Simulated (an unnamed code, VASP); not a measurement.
**Two plane-wave programs on RbNa**

Contents of INCAR:

```
  ALGO = Normal
  EDIFF = 1E-6
  EDIFFG = -0.04
  ENCUT = 600
  GGA = PE
  IBRION = 2
  ISIF = 3
  ISMEAR = 0
  LASPH = True
  LCHARG = False
  LREAL = False
  LWAVE = False
  NELM = 100
  NSW = 90
  PREC = Accurate
  SIGMA = 0.1
```

The input KPOINTS:

```
k-points
0
Gamma
  6 6 4
```

Contents of POSCAR:

```
RbNa
1.0
    3.6670671769      0.0000000000      0.0000000000
    0.0000000000      3.6670671769      0.0000000000
    0.0000000000      0.0000000000      4.8064773354
Rb Na
1 1
Direct
    0.5000000000      0.5000000000      0.5000000000
    0.0000000000      0.0000000000      0.0000000000
```

Input for the unnamed code:

```yaml
crystal:
  lattice:
    - [3.6670671769, 0.0, 0.0]
    - [0.0, 3.6670671769, 0.0]
    - [0.0, 0.0, 4.8064773354]
  atoms:
    - { symbol: Rb, position: [0.5, 0.5, 0.5] }
    - { symbol: Na, position: [0.0, 0.0, 0.0] }
basis:
  ecutwfc: 420
kpoints:
  mp_grid: { grid: [6, 6, 4] }
hamiltonian:
  xc: pbe
scf:
  occupations: { method: gaussian, width: 0.1 }
  lower_state_search: "off"
output:
  forces: true
  stress: true
  eigenvalues: true
relax:
  adjacent_minimum: "off"
  f_tol: 0.04
  max_steps: 70
  cell: { stress_tol: 0.4 }
```

Alike in both runs: task relaxation of cell and atoms; functional PBE; k mesh 6 × 6 × 4; occupations gaussian, width 0.1 eV; no spin polarisation.

```csv
,VASP,unnamed code
version,VASP 6.6.1,unnamed code
potentials or method,"VASP PAW PBE potentials, release 64 (Rb_sv, Na_pv), cutoff 600 eV","scalar-relativistic, plane waves, PAW"
valence electrons in the cell,16,18
```

```csv
,VASP,unnamed code,unnamed code less VASP
"gap on the k mesh at the Fermi level, each at its own relaxed structure (eV)",none,none,-
relaxed volume (Å³/atom),61.79,61.81,+0.025
relaxed cell length with the largest relative difference (Å),5.206,5.247,+0.0404
```

A gap of «none» marks a metal or a gap that the smearing closes. VASP's potentials hold 16 valence electrons a cell and the unnamed code's 18, so a difference there can come from the potentials and not from the codes.

Noted on VASP's run: the volume moved by over 15 %.

Run times:

- unnamed code: 13 s of wall time on 1 thread of an Intel Xeon 6975P-C (Granite Rapids), started by `dft run input.yaml --threads 1 --pin off --max-ram 2560MiB --backend cpu --events-out ev --progress --plain --runs-dir out`.

Each run was timed once on a shared host, so it is rough. The unnamed code's time covers its whole relaxation, of 12 steps. The unnamed code was a development build. These times show the scale of the cost.
